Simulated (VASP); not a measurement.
# B2As3 (P-1) in VASP: single point with PBE

Aim: the single point of B2As3 with PBE.

Everything below comes from runs of VASP 6.6.1. Logs are shortened: lines on timing, memory, paths and dates and some standing lists are left out, and cuts for length are marked.

## (1) The cell of the first run

The typed cell holds 10 atoms: a = 3.461 Å, b = 3.464 Å, c = 14.983 Å, α = 90.53°, β = 90.30°, γ = 119.95°.

## (2) Single point, PBE

Contents of INCAR:

```
PREC = Accurate
ENCUT = 500
EDIFF = 1E-6
ISMEAR = 0
SIGMA = 0.1
LREAL = False
LASPH = True
NELM = 120
ALGO = Normal
ISIF = 2
LWAVE = False
LCHARG = False
GGA = PE
NBANDS = 32
GGA_COMPAT = False
```

Contents of KPOINTS:

```
Automatic mesh
0
Gamma
  6 6 1
```

Contents of POSCAR:

```
B2As3
1.0
    3.4606569528      0.0000000000      0.0000000000
   -1.7294434339      3.0016249746      0.0000000000
   -0.0791635625     -0.2064903415     14.9816397733
B As
4 6
Direct
    0.1705959690      0.3426366530      0.8159236593
    0.8286149677      0.6697441524      0.6299103562
    0.8294040310      0.6573633470      0.1840763407
    0.1713850323      0.3302558476      0.3700896438
    0.3154984004      0.6323825976      0.9484482729
    0.8349557126      0.6731866398      0.7699759419
    0.4926421057      0.0002136352      0.5867224864
    0.6845015996      0.3676174024      0.0515517271
    0.1650442874      0.3268133602      0.2300240581
    0.5073578943      0.9997863648      0.4132775136
```

Potentials or basis: VASP PAW PBE potentials, release 64 (B, As).

Command:

```
cat potpaw_PBE.64/B/POTCAR potpaw_PBE.64/As/POTCAR > POTCAR
mpirun -np 1 vasp_std > vasp.out
```

OUTCAR:

```text
PREC = Accurate
   ENCUT = 500
   EDIFF = 1E-6
   ISMEAR = 0
   LREAL = False
   LASPH = True
   NELM = 120
   ISIF = 2
   GGA = PE

 ion  position               nearest neighbor table
   1  0.171  0.343  0.816-   6 2.11   6 2.12   6 2.12   5 2.16
   2  0.829  0.670  0.630-   6 2.10   7 2.10   7 2.10   7 2.10
   3  0.829  0.657  0.184-   9 2.11   9 2.12   9 2.12   8 2.16
   4  0.171  0.330  0.370-   9 2.10  10 2.10  10 2.10  10 2.10
   5  0.315  0.632  0.948-   1 2.16   8 2.46   8 2.46   8 2.68
   6  0.835  0.673  0.770-   2 2.10   1 2.11   1 2.12   1 2.12
   7  0.493  0.000  0.587-   2 2.10   2 2.10   2 2.10  10 2.60
   8  0.685  0.368  0.052-   3 2.16   5 2.46   5 2.46   5 2.68
   9  0.165  0.327  0.230-   4 2.10   3 2.11   3 2.12   3 2.12
  10  0.507  1.000  0.413-   4 2.10   4 2.10   4 2.10   7 2.60

  LATTYP: Found a triclinic cell.
 ALAT       =     3.4606569528
 B/A-ratio  =     1.7324955901
 C/A-ratio  =     4.7437256516
 COS(alpha) =     0.0016233418
 COS(beta)  =     0.2060903730
 COS(gamma) =     0.8656554536

  Lattice vectors:

 A1 = (  -3.4606569528,   0.0000000000,   0.0000000000)
 A2 = (  -5.1901003867,   3.0016249746,   0.0000000000)
 A3 = (  -3.3832634753,  -5.7967596077, -14.9816397733)

Analysis of symmetry for initial positions (statically):
=====================================================================
 Subroutine PRICEL returns:
 Original cell was already a primitive cell.

 Routine SETGRP: Setting up the symmetry group for a
 triclinic supercell.

 Subroutine GETGRP returns: Found  2 space group operations
 (whereof  2 operations were pure point group operations)
 out of a pool of  2 trial point group operations.

The static configuration has the point symmetry S_2 .

Analysis of symmetry for dynamics (positions and initial velocities):
=====================================================================
 Subroutine PRICEL returns:
 Original cell was already a primitive cell.

 Routine SETGRP: Setting up the symmetry group for a
 triclinic supercell.

 Subroutine GETGRP returns: Found  2 space group operations
 (whereof  2 operations were pure point group operations)
 out of a pool of  2 trial point group operations.

The dynamic configuration has the point symmetry S_2 .

 Subroutine INISYM returns: Found  2 space group operations
 (whereof  2 operations are pure point group operations),
 and found     1 'primitive' translations

----------------------------------------------------------------------------------------

                                     Primitive cell

  volume of cell :     155.6232

  direct lattice vectors                    reciprocal lattice vectors
     3.460656953  0.000000000  0.000000000     0.288962476  0.166491237  0.003821620
    -1.729443434  3.001624975  0.000000000     0.000000000  0.333152878  0.004591811
    -0.079163563 -0.206490342 14.981639773     0.000000000  0.000000000  0.066748368

  length of vectors
     3.460656953  3.464206558 14.983271853     0.333516490  0.333184521  0.066748368

  position of ions in fractional coordinates (direct lattice)
     0.170595969  0.342636653  0.815923659
     0.828614968  0.669744152  0.629910356
     0.829404031  0.657363347  0.184076341
     0.171385032  0.330255848  0.370089644
     0.315498400  0.632382598  0.948448273
     0.834955713  0.673186640  0.769975942
     0.492642106  0.000213635  0.586722486
     0.684501600  0.367617402  0.051551727
     0.165044287  0.326813360  0.230024058
     0.507357894  0.999786365  0.413277514

  ion indices of the primitive-cell ions
   primitive index   ion index
                 1           1
                 2           2
                 3           3
                 4           4
                 5           5
                 6           6
                 7           7
                 8           8
                 9           9
                10          10

----------------------------------------------------------------------------------------

 KPOINTS: Automatic mesh

Automatic generation of k-mesh.
 Grid dimensions read from file:
 generate k-points for:    6    6    1

 Generating k-lattice:

  Cartesian coordinates                     Fractional coordinates (reciprocal lattice)
     0.048160413  0.027748540  0.000636937     0.166666667  0.000000000  0.000000000
     0.000000000  0.055525480  0.000765302     0.000000000  0.166666667  0.000000000
     0.000000000  0.000000000  0.066748368     0.000000000  0.000000000  1.000000000

  Length of vectors
     0.055586082  0.055530754  0.066748368

  Shift w.r.t. Gamma in fractional coordinates (k-lattice)
     0.000000000  0.000000000  0.000000000

 Subroutine IBZKPT returns following result:
 ===========================================

 Found     20 irreducible k-points:

 Following reciprocal coordinates:
            Coordinates               Weight
  0.000000  0.000000  0.000000      1.000000
  0.166667 -0.000000  0.000000      2.000000
  0.333333 -0.000000 -0.000000      2.000000
  0.500000 -0.000000 -0.000000      1.000000
  0.000000  0.166667  0.000000      2.000000
  0.166667  0.166667  0.000000      2.000000
[... 12 lines left out ...]
  0.333333  0.500000 -0.000000      2.000000
  0.500000  0.500000  0.000000      1.000000
   k-points           NKPTS =     20   k-points in BZ     NKDIM =     20   number of bands    NBANDS=     32
   number of dos      NEDOS =    301   number of ions     NIONS =     10
   total plane-waves  NPLWV =  87808
   dimension x,y,z NGX =    28 NGY =   28 NGZ =  112
   dimension x,y,z NGXF=    56 NGYF=   56 NGZF=  224
   ions per type =               4   6
   NGX,Y,Z   is equivalent  to a cutoff of  13.45, 13.44, 12.43 a.u.
   NGXF,Y,Z  is equivalent  to a cutoff of  26.90, 26.87, 24.85 a.u.
 SYSTEM =  unknown system
   PREC   = accura    normal or accurate (medium, high low for compatibility)
   ISTART =      0    job   : 0-new  1-cont  2-samecut
   ICHARG =      2    charge: 1-file 2-atom 10-const
   ISPIN  =      1    spin polarized calculation?
   LNONCOLLINEAR =      F non collinear calculations
   LSORBIT =      F    spin-orbit coupling
   LASPH  =      T    aspherical Exc in radial PAW
   ENCUT  =  500.0 eV  36.75 Ry    6.06 a.u.   6.31  6.32 27.32*2*pi/ulx,y,z
   NELM   =    120;   NELMIN=  2; NELMDL= -5     # of ELM steps
   EDIFF  = 0.1E-05   stopping-criterion for ELM
   LREAL  =      F    real-space projection
   EDIFFG = 0.1E-04   stopping-criterion for IOM
   NSW    =      0    number of steps for IOM
   IBRION =     -1    ionic relax: 0-MD 1-quasi-New 2-CG
   NFREE  =      0    steps in history (QN), initial steepest desc. (CG)
   ISIF   =      2    stress and relaxation
   ISYM   =      2    0-nonsym 1-usesym 2-fastsym
   POTIM  = 0.5000    time-step for ionic-motion
   TEBEG  =    0.0;   TEEND  =   0.0 temperature during run
   PSTRESS=    0.0 pullay stress
   NELECT =      42.0000    total number of electrons
   NUPDOWN=      -1.0000    fix difference up-down
   EMIN   =  10.00;   EMAX   =-10.00  energy-range for DOS
   EFERMI =   0.00;   METHOD = LEGACY
   ISMEAR =     0;   SIGMA  =   0.10  broadening in eV -4-tet -1-fermi 0-gaus
   EFERMI_NEDOS =   21; number of points for ismear=-14 and -15
   IALGO  =     38    algorithm
   IMIX   =      4    mixing-type and parameters
     AMIX     =   0.40;   BMIX     =  1.00
     AMIX_MAG =   1.60;   BMIX_MAG =  1.00
  volume/ion in A,a.u.               =      15.56       105.02
  Fermi-wavevector in a.u.,A,eV,Ry     =   1.057953  1.999242 15.228526  1.119265
  Thomas-Fermi vector in A             =   2.193245
   LORBIT       =      0    0 simple, 1 ext, 2 COOP (PROOUT), +10 PAW based schemes
   GGA     = PE    functional components
   LHFCALC =     F    Hartree Fock is set to
   AEXX    =    0.0000 exact exchange contribution
   IVDW    =     0    specifies the selected vdW correction
   LEPSILON=     F    determine dielectric tensor
   LRPA    =     F    only Hartree local field effects (RPA)
 non-spin polarized calculation
 Gauss-broadening in eV      SIGMA  =   0.10
  energy-cutoff  :      500.00
  volume of cell :      155.62
 maximum number of plane-waves:      3966
 NGX is ok and might be reduce to    28

 number of electron      41.9999997 magnetization

 Free energy of the ion-electron system (eV)
  ---------------------------------------------------
  ext. energy  EPLUGINS =         0.00000000
  ---------------------------------------------------
  free energy    TOTEN  =       -52.52625080 eV

  energy without entropy =      -52.50432443  energy(sigma->0) =      -52.51528761

 E-fermi :   6.3213     XC(G=0): -10.3462

 val. band max:        6.3197249788   @ k =   0.5000   0.1667   0.0000
 cond. band min:       6.3384985436   @ k =   0.0000   0.3333  -0.0000
 fundamental gap:      0.0187735648
 Fermi energy:         6.3212532292

 k-point     1 :       0.0000    0.0000    0.0000
  band No.  band energies     occupation
      1      -9.4430      2.00000
      2      -8.8852      2.00000
      3      -8.8765      2.00000
      4      -7.4796      2.00000
      5      -7.3272      2.00000
      6      -3.8603      2.00000
[... 24 lines left out ...]
     31       9.5681      0.00000
     32       9.6268      0.00000

 k-point     2 :       0.1667   -0.0000    0.0000
  band No.  band energies     occupation
      1      -9.0648      2.00000
      2      -8.5110      2.00000
      3      -8.4882      2.00000
      4      -7.1319      2.00000
      5      -6.9663      2.00000
      6      -3.6987      2.00000
[... 24 lines left out ...]
     31      10.3842      0.00000
     32      10.5611      0.00000
[... 593 lines left out ...]
     31      10.9173      0.00000
     32      11.0992      0.00000

 k-point    20 :       0.5000    0.5000    0.0000
  band No.  band energies     occupation
      1      -7.0041      2.00000
      2      -6.4259      2.00000
      3      -6.0967      2.00000
      4      -5.9164      2.00000
      5      -5.4645      2.00000
      6      -4.8872      2.00000
[... 24 lines left out ...]
     31      10.4889      0.00000
     32      10.8389      0.00000

------------------------ aborting loop because EDIFF is reached ----------------------------------------

  FORCE on cell =-STRESS in cart. coord.  units (eV):
  Direction    XX          YY          ZZ          XY          YZ          ZX
  --------------------------------------------------------------------------------------
  -------------------------------------------------------------------------------------
  Total        0.8553618      1.1211436     -0.3091551     -0.0478758      0.1480687     -0.0412627
  in kB        8.8061504     11.5424361     -3.1828248     -0.4928926      1.5244021     -0.4248089
  external PRESSURE =       5.7219206 kB  Pullay stress =       0.0000000 kB

 VOLUME and BASIS-vectors are now :
 -----------------------------------------------------------------------------
  energy-cutoff  :      500.00
  volume of cell :      155.62
      direct lattice vectors                 reciprocal lattice vectors
     3.460656953  0.000000000  0.000000000     0.288962476  0.166491237  0.003821620
    -1.729443434  3.001624975  0.000000000     0.000000000  0.333152878  0.004591811
    -0.079163563 -0.206490342 14.981639773     0.000000000  0.000000000  0.066748368

 POSITION                                       TOTAL-FORCE (eV/Angst)
 -----------------------------------------------------------------------------------
     -0.06679      0.85999     12.22387         0.008564      0.004889      0.033768
      1.65940      1.88025      9.43709         0.004896     -0.012035     -0.004159
      1.71884      1.93515      2.75777        -0.008564     -0.004889     -0.033768
     -0.00735      0.91488      5.54455        -0.004896      0.012035      0.004159
     -0.07692      1.70233     14.20931         0.020423      0.021900     -0.151653
      1.66430      1.86166     11.53550        -0.011584     -0.020039     -0.032037
      1.65805     -0.12051      8.79006        -0.014043     -0.021157     -0.102899
      1.72897      1.09280      0.77233        -0.020423     -0.021900      0.151653
     -0.01225      0.93347      3.44614         0.011584      0.020039      0.032037
     -0.00600      2.91565      6.19157         0.014043      0.021157      0.102899
 -----------------------------------------------------------------------------------
    total drift:                               -0.000000      0.000000     -0.000000

  FREE ENERGIE OF THE ION-ELECTRON SYSTEM (eV)
  ---------------------------------------------------
  free  energy   TOTEN  =       -52.5262507990 eV

  energy  without entropy=      -52.5043244299  energy(sigma->0) =      -52.51528761
```

Run time: 2.3 min. Hardware: 1 thread of Intel Xeon 8481C, shared host; peak memory 0.31 GiB.

What came out:

```yaml
Free_energy: -52.5263 eV
Pressure: 0.6 GPa
Largest_force: 0.155 eV/Å
Band_gap_on_the_k_mesh: zero (bands 21 and 22 overlap by 0.27 eV)
```

Forces in eV/Å, atoms in the order of the input:
```
B    0.009  0.005  0.034
B    0.005 -0.012 -0.004
B   -0.009 -0.005 -0.034
B   -0.005  0.012  0.004
As   0.020  0.022 -0.152
As  -0.012 -0.020 -0.032
As  -0.014 -0.021 -0.103
As  -0.020 -0.022  0.152
As   0.012  0.020  0.032
As   0.014  0.021  0.103
```

Caveat: the k points lie up to 0.42 Å⁻¹ apart; semilocal functionals underestimate gaps, and a narrow one can read as zero.
